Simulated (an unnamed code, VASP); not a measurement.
# GaAs, level by level in two programs

```
CELL_PARAMETERS angstrom
0.00000 2.78864 2.78864
2.78864 0.00000 2.78864
2.78864 2.78864 0.00000
ATOMIC_POSITIONS crystal
As 0.75000 0.75000 0.75000
Ga 0.00000 0.00000 0.00000
```

Single points on this cell with VASP 6.6.1 and the unnamed code. Each row is one pair of runs. Alike in all rows: smearing: fermi-dirac, width 0.05 eV.

```tsv
level	spin	k mesh	VASP's potentials, cutoff	unnamed code's potentials, cutoff	gap on the k mesh at the Fermi level (eV), VASP	gap on the k mesh at the Fermi level (eV), the unnamed code	least direct gap on the mesh (eV), VASP	least direct gap on the mesh (eV), the unnamed code	pressure (GPa), VASP	pressure (GPa), the unnamed code
HF	off	4 × 4 × 4	VASP PAW PBE potentials, release 64 (As, Ga_d), 520 eV	unnamed-code PAW, 420 eV	?	7.21	?	8.18	?	9.4
r2SCAN	non-collinear, zero start, SOC	8 × 8 × 8	VASP PAW PBE potentials, release 64 (As, Ga_d), 520 eV	unnamed-code PAW, 500 eV	-	-	-	-	4.0	3.8
PBEsol-based screened hybrid	off	4 × 4 × 4	VASP PAW PBE potentials, release 64 (As, Ga_d), 520 eV	unnamed-code PAW, 420 eV	1.73	1.71	1.73	1.71	2.5	2.6
r2SCAN50	off	4 × 4 × 4	VASP PAW PBE potentials, release 64 (As_d, Ga_d), 440 eV	unnamed-code PAW, 500 eV	4.15	4.07	4.31	4.24	-	-
```

Task: Fill in what VASP gave in row 1.

Result: gap on the k mesh at the Fermi level (eV): 7.45; least direct gap on the mesh (eV): 8.36; pressure (GPa): 7.7.

VASP's potentials hold 18 valence electrons a cell and the unnamed code's 28 in some rows, so a difference there can come from the potentials and not from the codes.

The k mesh is coarse in some rows, so the values compare programs but aren't converged.

Wall times: HF single point in the unnamed code, 9.8 s on 2 threads; r2SCAN50 single point in the unnamed code, 15 s on 2 threads. Between them, the runs used 1 to 2 threads of various AMD EPYC, Arm Neoverse and Intel Xeon processors. Each time covers all that its run computed. The hosts were shared with other jobs. The unnamed code was a development build.
